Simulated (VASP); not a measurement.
# MoS2 in VASP: single point with PBEsol+D3(BJ)

Aim: the single point of MoS2 with PBEsol+D3(BJ).

Program: VASP 6.6.1. These are calculated values, not measurements. Logs are shortened: lines on timing, memory, paths and dates and some standing lists are left out, and cuts for length are marked.

### 1 The cell of the first run

The cell holds a slab with vacuum, 3 atoms: a = 3.230 Å, b = 3.230 Å, c = 25.900 Å, α = 90.00°, β = 90.00°, γ = 120.00°.

### 2 Single point, PBEsol+D3(BJ)

The input, INCAR:

```
SYSTEM = MoS2
ALGO = Normal ; DIPOL = 0.5 0.5 0.365
EDIFF = 1E-6 ; ENCUT = 400
GGA = PS ; GGA_COMPAT = .False.
IDIPOL = 3 ; ISIF = 2
ISMEAR = 0 ; IVDW = 12
LASPH = .True. ; LCHARG = .False.
LDIPOL = .True. ; LREAL = .False.
LWAVE = .False. ; NBANDS = 20
NELM = 120 ; NELMDL = -8
PREC = Accurate ; SIGMA = 0.04
```

The input, KPOINTS:

```
k-points
0
Gamma
  12 12 1
  0 0 0
```

The input, POSCAR:

```
MoS2
1.0
    3.2303428257      0.0000000000      0.0000000000
   -1.6151714128      2.7975589500      0.0000000000
    0.0000000000      0.0000000000     25.9000000000
S Mo
2 1
Direct
    0.6666666667      0.3333333333      0.3065247880
    0.6666666667      0.3333333333      0.4241209292
    0.3333333333      0.6666666667      0.3654410730
```

Potentials or basis: VASP PAW PBE potentials, release 64 (S, Mo_sv).

Command:

```
cat potpaw_PBE.64/S/POTCAR potpaw_PBE.64/Mo_sv/POTCAR > POTCAR
mpirun -np 1 vasp_std > vasp.out
```

OUTCAR:

```text
SYSTEM = MoS2
   EDIFF = 1E-6
   ENCUT = 400
   GGA = PS
   ISIF = 2
   ISMEAR = 0
   IVDW = 12
   LASPH = .True.
   LREAL = .False.
   NELM = 120
   NELMDL = -8
   PREC = Accurate
 IVDW          = 12

 ion  position               nearest neighbor table
   1  0.667  0.333  0.307-   3 2.41   3 2.41   3 2.41
   2  0.667  0.333  0.424-   3 2.41   3 2.41   3 2.41
   3  0.333  0.667  0.365-   2 2.41   2 2.41   2 2.41   1 2.41   1 2.41   1 2.41

  LATTYP: Found a hexagonal cell.
 ALAT       =     3.2303428257
 C/A-ratio  =     8.0177248662

  Lattice vectors:

 A1 = (   3.2303428257,   0.0000000000,   0.0000000000)
 A2 = (  -1.6151714128,   2.7975589500,   0.0000000000)
 A3 = (   0.0000000000,   0.0000000000,  25.9000000000)

Analysis of symmetry for initial positions (statically):
=====================================================================
 Subroutine PRICEL returns:
 Original cell was already a primitive cell.

 Routine SETGRP: Setting up the symmetry group for a
 hexagonal supercell.

 Subroutine GETGRP returns: Found  6 space group operations
 (whereof  6 operations were pure point group operations)
 out of a pool of 24 trial point group operations.

The static configuration has the point symmetry C_3v.

Analysis of symmetry for dynamics (positions and initial velocities):
=====================================================================
 Subroutine PRICEL returns:
 Original cell was already a primitive cell.

 Routine SETGRP: Setting up the symmetry group for a
 hexagonal supercell.

 Subroutine GETGRP returns: Found  6 space group operations
 (whereof  6 operations were pure point group operations)
 out of a pool of 24 trial point group operations.

The dynamic configuration has the point symmetry C_3v.

 Subroutine INISYM returns: Found  6 space group operations
 (whereof  6 operations are pure point group operations),
 and found     1 'primitive' translations

----------------------------------------------------------------------------------------

                                     Primitive cell

  volume of cell :     234.0602

  direct lattice vectors                    reciprocal lattice vectors
     3.230342826  0.000000000  0.000000000     0.309564667  0.178727244  0.000000000
    -1.615171413  2.797558950  0.000000000     0.000000000  0.357454487  0.000000000
     0.000000000  0.000000000 25.900000000     0.000000000  0.000000000  0.038610039

[... 83 lines left out ...]
   IBRION =     -1    ionic relax: 0-MD 1-quasi-New 2-CG
   NFREE  =      0    steps in history (QN), initial steepest desc. (CG)
   ISIF   =      2    stress and relaxation
   ISYM   =      2    0-nonsym 1-usesym 2-fastsym
   POTIM  = 0.5000    time-step for ionic-motion
   TEBEG  =    0.0;   TEEND  =   0.0 temperature during run
   PSTRESS=    0.0 pullay stress
   NELECT =      26.0000    total number of electrons
   NUPDOWN=      -1.0000    fix difference up-down
   EMIN   =  10.00;   EMAX   =-10.00  energy-range for DOS
   EFERMI =   0.00;   METHOD = LEGACY
   ISMEAR =     0;   SIGMA  =   0.04  broadening in eV -4-tet -1-fermi 0-gaus
   EFERMI_NEDOS =   21; number of points for ismear=-14 and -15
   IALGO  =     38    algorithm
   IMIX   =      4    mixing-type and parameters
     AMIX     =   0.40;   BMIX     =  1.00
     AMIX_MAG =   1.60;   BMIX_MAG =  1.00
  volume/ion in A,a.u.               =      78.02       526.51
  Fermi-wavevector in a.u.,A,eV,Ry     =   0.786967  1.487153  8.426329  0.619318
  Thomas-Fermi vector in A             =   1.891613
   LORBIT       =      0    0 simple, 1 ext, 2 COOP (PROOUT), +10 PAW based schemes
   GGA     = PS    functional components
   LHFCALC =     F    Hartree Fock is set to
   AEXX    =    0.0000 exact exchange contribution
   IVDW    =    12    specifies the selected vdW correction
   LEPSILON=     F    determine dielectric tensor
   LRPA    =     F    only Hartree local field effects (RPA)
 non-spin polarized calculation
 Gauss-broadening in eV      SIGMA  =   0.04
  energy-cutoff  :      400.00
  volume of cell :      234.06
 maximum number of plane-waves:      4279
 NGX is ok and might be reduce to    24
   NGX = 11   NGY = 11   NGZ = 85

 dipolmoment           0.000000      0.000000     -0.000001 electrons x Angstroem

 number of electron      26.0000002 magnetization

 dipolmoment           0.000000      0.000000      0.000262 electrons x Angstroem

 Free energy of the ion-electron system (eV)
  ---------------------------------------------------
  ext. energy  EPLUGINS =         0.00000000
  ---------------------------------------------------
  free energy    TOTEN  =       -23.35139468 eV

  energy without entropy =      -23.35139468  energy(sigma->0) =      -23.35139468

 E-fermi :  -2.5577     XC(G=0):  -2.9157

 val. band max:       -2.8560136292   @ k =   0.0000   0.0000   0.0000
 cond. band min:      -1.6909366948   @ k =   0.3333   0.3333   0.0000
 fundamental gap:      1.1650769344
 Fermi energy:        -2.5576905892

 k-point     1 :       0.0000    0.0000    0.0000
  band No.  band energies     occupation
      1     -63.8840      2.00000
      2     -38.0393      2.00000
      3     -37.8849      2.00000
      4     -37.8849      2.00000
      5     -17.1189      2.00000
      6     -15.6891      2.00000
[... 426 lines left out ...]
     19       4.6113      0.00000
     20       6.5049      0.00000

------------------------ aborting loop because EDIFF is reached ----------------------------------------

 vacuum level on the upper side and lower side of the slab       (xc-potential included)        -0.005        -0.010

 Edisp (eV)   -0.70048

 E8    (eV) :    -0.4593

  FORCE on cell =-STRESS in cart. coord.  units (eV):
  Direction    XX          YY          ZZ          XY          YZ          ZX
  --------------------------------------------------------------------------------------
  -------------------------------------------------------------------------------------
  Total      -3.21535    -3.21535     0.08974    -0.00000    -0.00000     0.00000
  in kB     -22.00955   -22.00955     0.61429    -0.00000    -0.00000     0.00000
  external pressure =      -14.47 kB  Pullay stress =        0.00 kB

 VOLUME and BASIS-vectors are now :
 -----------------------------------------------------------------------------
  energy-cutoff  :      400.00
  volume of cell :      234.06
      direct lattice vectors                 reciprocal lattice vectors
     3.230342826  0.000000000  0.000000000     0.309564667  0.178727244  0.000000000
    -1.615171413  2.797558950  0.000000000     0.000000000  0.357454487  0.000000000
     0.000000000  0.000000000 25.900000000     0.000000000  0.000000000  0.038610039

 POSITION                                       TOTAL-FORCE (eV/Angst)
 -----------------------------------------------------------------------------------
      1.61517      0.93252      7.93899         0.000000     -0.000000     -0.020139
      1.61517      0.93252     10.98473         0.000000     -0.000000      0.112367
     -0.00000      1.86504      9.46492        -0.000000      0.000000     -0.092228
 -----------------------------------------------------------------------------------
    total drift:                                0.000000     -0.000000     -0.000137

  FREE ENERGIE OF THE ION-ELECTRON SYSTEM (eV)
  ---------------------------------------------------
  free  energy   TOTEN  =       -24.0518785090 eV

  energy  without entropy=      -24.0518785090  energy(sigma->0) =      -24.05187851

 vacuum level on the upper side and lower side of the slab         2.924         2.919
```

Run time: 2 min. Hardware: 1 thread of Intel Xeon 8481C, shared host; peak memory 0.3 GiB.

Results:

```
Free energy                : -24.0519 eV
Largest force              : 0.112 eV/Å
Band gap on the k mesh     : 1.17 eV (least direct gap 1.49 eV)
Dispersion energy per atom : -0.233 eV
```

Forces on the atoms (eV/Å):
```
S    0.000  0.000 -0.020
S    0.000  0.000  0.112
Mo   0.000  0.000 -0.092
```

Levels at points of the mesh, in eV from the valence-band top:
| k point | band 11 | band 12 | band 13 | band 14 | band 15 | band 16 |
| --- | --- | --- | --- | --- | --- | --- |
| (0.00, 0.00, 0.00) | -1.93 | -1.77 | 0.00 | 2.44 | 2.44 | 2.80 |
| (0.50, 0.00, 0.00) | -1.91 | -1.40 | -0.85 | 1.83 | 2.36 | 3.64 |

Caveat: the PAW data sets were made with another functional, which shifts forces and pressure a little.
